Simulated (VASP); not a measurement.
# AcSb: single point with PBE

Crystal: AcSb.

```
Ac Sb
1.0
     5.90095    0.00000    0.00000
    -2.95048    5.11038    0.00000
     0.00000    0.00000    6.86165
Ac Sb
2 2
Direct
  0.66667 0.33333 0.06259
  0.33333 0.66667 0.56259
  0.66667 0.33333 0.56261
  0.33333 0.66667 0.06261
```

| Property | Result |
| --- | --- |
| Program | VASP 6.6.1 |
| Task | single point |
| Functional | PBE |
| Potentials or basis | VASP PAW PBE potentials, release 64 (Ac, Sb) |
| Cutoff | 520 eV |
| k mesh | 8 × 8 × 6 |
| Occupations | gaussian, width 0.05 eV |
| Spin | no spin polarisation |
| Dipole correction | no |
| Further INCAR settings | ALGO = Normal; EDIFF = 1e-06; NBANDS = 24 |

The pressure is -2.2 GPa and the band gap on the k mesh is 0.26 eV (least direct gap 0.63 eV).

Levels at points of the mesh, in eV from the valence-band top:
```csv
k point,band 14,band 15,band 16,band 17,band 18,band 19
"(0.00, 0.00, 0.00)",-1.42,-1.19,0.00,1.01,1.01,1.08
"(0.50, 0.00, 0.00)",-1.04,-0.91,-0.56,0.63,1.18,1.55
"(0.00, 0.00, 0.50)",-1.61,-1.61,-1.61,1.79,1.79,2.55
"(0.50, 0.00, 0.50)",-1.35,-1.10,-1.10,1.53,1.53,2.26
```

Wall time 3.7 min on 1 thread of Intel(R) Xeon(R) Platinum 8375C CPU @ 2.90GHz (Ice Lake), with other jobs on the host, peak memory 0.48 GiB.

Caveat: spin-orbit coupling is left out, which moves the levels of the heavy elements. A k mesh can miss the band edges.
